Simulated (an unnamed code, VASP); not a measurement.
One calculation of GaP, two programs

```
CELL_PARAMETERS angstrom
2.75256 2.75256 0.00000
-2.75256 2.75256 0.00000
0.05839 0.05839 5.50512
ATOMIC_POSITIONS crystal
Ga 0.99862 0.00000 0.00002
Ga 0.49862 0.50000 0.50002
P 0.50138 0.00000 0.74998
P 0.00138 0.50000 0.24998
```

Change from the starting cell: shear of c along a, cell held, atoms relaxed: +1.5 %.

Alike in both runs: functional PBE; k mesh 8 × 8 × 6; occupations gaussian, width 0.02 eV; no spin polarisation.

The unnamed code relaxed the structure, and its values are those at the end. VASP's run is a single point on that final structure, the one shown.

|  | VASP | unnamed code |
| --- | --- | --- |
| version | VASP 6.6.1 | unnamed code |
| potentials or method | VASP PAW PBE potentials, release 64 (Ga_d, P), cutoff 520 eV | scalar-relativistic, plane waves, PAW |
| valence electrons in the cell | 36 | 36 |

```csv
,VASP,unnamed code,unnamed code less VASP
gap on the k mesh at the Fermi level (eV),1.43,1.43,+0.003
least direct gap on the mesh (eV),1.52,1.52,+0.003
pressure (GPa),0.0,0.0,+0.03
```

The functional is the same, so the differences come from potentials, cutoffs and numerics. The unnamed code's warnings: stress scf threshold loose.

Time and hardware:

- unnamed code: 58 s of wall time on 1 thread of an Arm Neoverse V2, started by `dft run input.yaml --threads 1 --pin off --max-ram 2560MiB --backend cpu --events-out ev --progress --plain --runs-dir out`.

Each run was timed once on a shared host, so it is rough. The unnamed code's time covers its whole relaxation, of 3 steps. The unnamed code was a development build.
